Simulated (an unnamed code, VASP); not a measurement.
# Al2InN3 in VASP and in the unnamed code

POSCAR

```
Al2InN3
1.0
    3.1940929903      0.0000000000      0.0000000000
   -1.5970464951      2.7661656716      0.0000000000
    0.0000000000      0.0000000000      7.9428179969
Al In N
2 1 3
Direct
    0.0000000000      0.0000000000     -0.0100934917
    0.6666666667      0.3333333333      0.6798428382
    0.3333333333      0.6666666667      0.3364989800
    0.6666666667      0.3333333333      0.9149471465
    0.3333333333      0.6666666667      0.6078091099
    0.0000000000      0.0000000000      0.2209954171
```

INCAR.step1

```
SYSTEM = Al2InN3
  ALGO = Normal
  EDIFF = 1E-4
  ENCUT = 520
  GGA = PE
  ISMEAR = 0
  LASPH = .True.
  LCHARG = .False.
  LREAL = .False.
  LWAVE = .True.
  NBANDS = 26
  NELM = 100
  PREC = Accurate
  SIGMA = 0.01
```

Contents of INCAR.step2:

```
SYSTEM = Al2InN3
  ALGO = Normal
  EDIFF = 1E-7
  ENCUT = 520
  ISIF = 2
  ISMEAR = 0
  ISTART = 1
  LASPH = .True.
  LCHARG = .False.
  LMIXTAU = .True.
  LREAL = .False.
  LWAVE = .False.
  METAGGA = R2SCAN
  NBANDS = 26
  NELM = 100
  PREC = Accurate
  SIGMA = 0.01
```

Contents of KPOINTS:

```
k-points
0
Gamma
  9 9 4
  0 0 0
```

Input for the unnamed code:

```yaml
crystal:
  lattice:
    - [3.1940929903, 0.0, 0.0]
    - [-1.5970464951, 2.7661656716, 0.0]
    - [0.0, 0.0, 7.9428179969]
  atoms:
    - { symbol: Al, position: [0.0, 0.0, -0.0100934917] }
    - { symbol: Al, position: [0.6666666667, 0.3333333333, 0.6798428382] }
    - { symbol: In, position: [0.3333333333, 0.6666666667, 0.33649898] }
    - { symbol: "N", position: [0.6666666667, 0.3333333333, 0.9149471465] }
    - { symbol: "N", position: [0.3333333333, 0.6666666667, 0.6078091099] }
    - { symbol: "N", position: [0.0, 0.0, 0.2209954171] }
kpoints:
  mp_grid: { grid: [9, 9, 4] }
hamiltonian:
  xc: r2scan
scf:
  occupations: { method: fixed }
  n_extra_bands: 5
output:
  forces: true
  stress: true
  eigenvalues: true
```

Alike in both runs: task single point; functional r2SCAN; k mesh 9 × 9 × 4; no spin polarisation.

```csv
,VASP,unnamed code
version,VASP 6.6.1,unnamed code
potentials or method,"VASP PAW PBE potentials, release 64 (Al, In_d, N)","plane waves, PAW"
plane-wave cutoff (eV),520,500
occupations,"gaussian, width 0.01 eV",fixed
valence electrons in the cell,34,34
```

```csv
,VASP,unnamed code,unnamed code less VASP
gap on the k mesh at the Fermi level (eV),1.72,1.72,-0.002
pressure (GPa),6.0,6.0,-0.05
"traceless stress, the component that is largest in VASP (GPa)",0.26,0.27,+0.017
rms of the force components (eV/Å),0.061,0.058,-0.0029
```

VASP's potentials were made for PBE, not for r2SCAN. Atom by atom the forces differ by 0.013 eV/Å (rms over components).

How long it took:

- unnamed code: 7 s of wall time on 2 threads of an Arm Neoverse V2, started by `dft run input.yaml --threads 2 --pin off --max-ram 3686MiB --backend cpu --events-out ev --progress --plain --runs-dir out`.

Each run was timed once on a host shared with other jobs, which can slow it. A time includes anything else that the run computed. The unnamed code was a development build. These times show the scale of the cost.
